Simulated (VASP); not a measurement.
**AgCl: vibrations by perturbation theory with PBE**

Crystal: AgCl.

```xyz
2
Lattice="0.0000 2.8059 2.8059 2.8059 0.0000 2.8059 2.8059 2.8059 0.0000" Properties=species:S:1:pos:R:3 pbc="T T T"
Ag    0.0000    0.0000    0.0000
Cl    2.8059    2.8059    2.8059
```

* Program: VASP 6.6.1
* Task: vibrations by perturbation theory
* Functional: PBE
* Potentials or basis: VASP PAW PBE potentials, release 64 (Ag, Cl)
* Cutoff: 520 eV
* k mesh: 8 × 8 × 8
* Occupations: gaussian, width 0.01 eV
* Spin: no spin polarisation
* Dipole correction: no
* Further INCAR settings: ALGO = Normal; EDIFF = 1e-08; IBRION = 8; NSW = 1

- Electronic dielectric tensor (diagonal): 4.94
- Born charges (mean of the diagonal): Ag +1.45; Cl -1.45 e
- Highest phonon frequency at Γ, LO-TO splitting left out: 90 cm⁻¹

Phonon frequencies in cm⁻¹ (negative: imaginary):
```csv
q point,frequencies
"(0.000, 0.000, 0.000)",0 0 0 90 90 90
```

Electronic dielectric tensor:
```
4.94 0.00 0.00
0.00 4.94 0.00
0.00 0.00 4.94
```

Born effective charge tensors (e):
atom 1, Ag
```
1.45 0.00 0.00
0.00 1.45 0.00
0.00 0.00 1.45
```
atom 2, Cl
```
-1.45  0.00  0.00
 0.00 -1.45  0.00
 0.00  0.00 -1.45
```

Wall time 4.6 min on 1 thread of Intel(R) Xeon(R) Platinum 8488C (Sapphire Rapids), with other jobs on the host, peak memory 0.26 GiB.
